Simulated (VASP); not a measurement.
Crystal: B3F2.

```
CELL_PARAMETERS angstrom
2.64600 0.00000 0.00000
-1.32300 2.29150 0.00000
0.00000 0.00000 9.05970
ATOMIC_POSITIONS crystal
B 0.00000 0.00000 0.00000
B 0.33333 0.66667 0.44863
B 0.66667 0.33333 0.55137
F 0.33333 0.66667 0.30052
F 0.66667 0.33333 0.69948
```

```yaml
Program: VASP 6.6.1
Task: relaxation of cell and atoms
Functional: PBE
Potentials_or_basis: VASP PAW PBE potentials, release 64 (B, F)
Cutoff: 600 eV
k_mesh: 18 × 18 × 4
Occupations: gaussian, width 0.1 eV
Spin: no spin polarisation
```

At the start: pressure -1.1 GPa; volume 10.99 Å³/atom.

Problem. How do energy, volume and symmetry change on relaxing?

Solution. Over 27 steps the energy falls by 13.5 meV/atom and the volume is 11.68 Å³/atom (+6.3 %); space group P-3m1 (No. 164, to 0.1 Å) before and after.

Step by step:
```csv
step,energy change (eV),largest force (eV/Å),pressure (GPa),volume (Å³)
1,0.0000,0.1719,-1.15,54.93
2,-0.0212,0.1213,-1.19,54.30
3,-0.0304,0.2261,-1.16,53.63
4,-0.0364,0.0702,1.18,52.57
5,-0.0371,0.0502,0.59,52.83
6,-0.0390,0.1856,0.30,52.93
7,-0.0396,0.3070,0.06,53.03
8,-0.0400,0.3015,0.06,53.05
9,-0.0411,0.2863,0.09,53.09
10,-0.0430,0.2544,0.17,53.19
11,-0.0461,0.1894,0.32,53.37
12,-0.0496,0.2065,0.65,53.73
13,-0.0499,0.3411,0.82,53.90
14,-0.0516,0.2676,0.71,54.11
15,-0.0542,0.1760,0.47,54.73
16,-0.0563,0.1064,0.67,54.93
17,-0.0600,0.1529,1.32,55.55
18,-0.0603,0.2287,1.64,55.85
19,-0.0616,0.1879,1.52,56.08
20,-0.0637,0.1259,1.18,56.79
21,-0.0639,0.2150,1.06,57.07
22,-0.0650,0.1702,0.87,57.29
23,-0.0669,0.0344,0.32,57.97
24,-0.0671,0.0258,0.08,58.27
25,-0.0672,0.0126,0.06,58.30
26,-0.0672,0.0268,-0.01,58.39
27,-0.0673,0.0089,0.03,58.42
```

Final structure:
```
B F
1.0
     2.55695    0.00000    0.00000
    -1.27847    2.21438    0.00000
     0.00000    0.00000   10.31734
B F
3 2
Direct
  0.00000 0.00000 0.00000
  0.33333 0.66667 0.45232
  0.66667 0.33333 0.54768
  0.33333 0.66667 0.32311
  0.66667 0.33333 0.67689
```

Caveat: this functional lacks dispersion, which binds layers or chains, so the pressure and a relaxed spacing across them are unreliable; an odd number of electrons without spin polarisation forces a metal; a magnetic or distorted state may lie lower.

Cost: the PBE cell relaxation behind this (5 atoms in its input) took 14 min on one MPI rank of Intel Xeon 6975P-C (Granite Rapids). Launch command: `mpirun -np 1 vasp_std > vasp.out`. The host was shared, so the time is rough.
